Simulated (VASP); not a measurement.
## P: single point with PBEsol

The system is P.

```
CELL_PARAMETERS angstrom
4.32732 0.00000 0.00000
-2.16366 3.74757 0.00000
0.00000 0.00000 2.45241
ATOMIC_POSITIONS crystal
P 0.00000 0.00000 0.00000
P 0.33333 0.66667 0.50000
P 0.66667 0.33333 0.50000
```

This isn't the form of P at room conditions, which is orthorhombic.

| Quantity | Value |
| --- | --- |
| Program | VASP 6.6.1 |
| Task | single point |
| Functional | PBEsol |
| Potentials or basis | VASP PAW PBE potentials, release 64 (P) |
| Cutoff | 520 eV |
| k mesh | 9 × 9 × 14 |
| Occupations | fermi-dirac, width 0.1 eV |
| Spin | no spin polarisation |
| Dipole correction | no |
| Further INCAR settings | ALGO = Normal; EDIFF = 1e-06; NBANDS = 14 |

```
Pressure               : 4.9 GPa
Band gap on the k mesh : zero (an odd number of electrons rules out a gap without spin polarisation)
```

Stress tensor (GPa, compression positive):
```
4.29 0.00 0.00
0.00 4.29 0.00
0.00 0.00 6.24
```

Levels at points of the mesh, in eV from the Fermi level:
| k point | band 5 | band 6 | band 7 | band 8 | band 9 | band 10 | band 11 | band 12 |
| --- | --- | --- | --- | --- | --- | --- | --- | --- |
| (0.00, 0.00, 0.00) | -6.45 | -6.18 | -6.18 | 4.04 | 6.95 | 7.13 | 7.13 | 9.16 |
| (0.00, 0.00, 0.50) | -3.51 | -3.48 | -2.84 | -2.84 | -0.86 | -0.86 | -0.32 | -0.32 |

Run time: 16 s on 1 thread of Intel Xeon 8481C (shared host), peak memory 0.17 GiB.

Caveat: the cell stands under pressure; the PAW data sets were made with another functional, which shifts forces and pressure a little; an odd number of electrons without spin polarisation forces a metal; a magnetic or distorted state may lie lower.
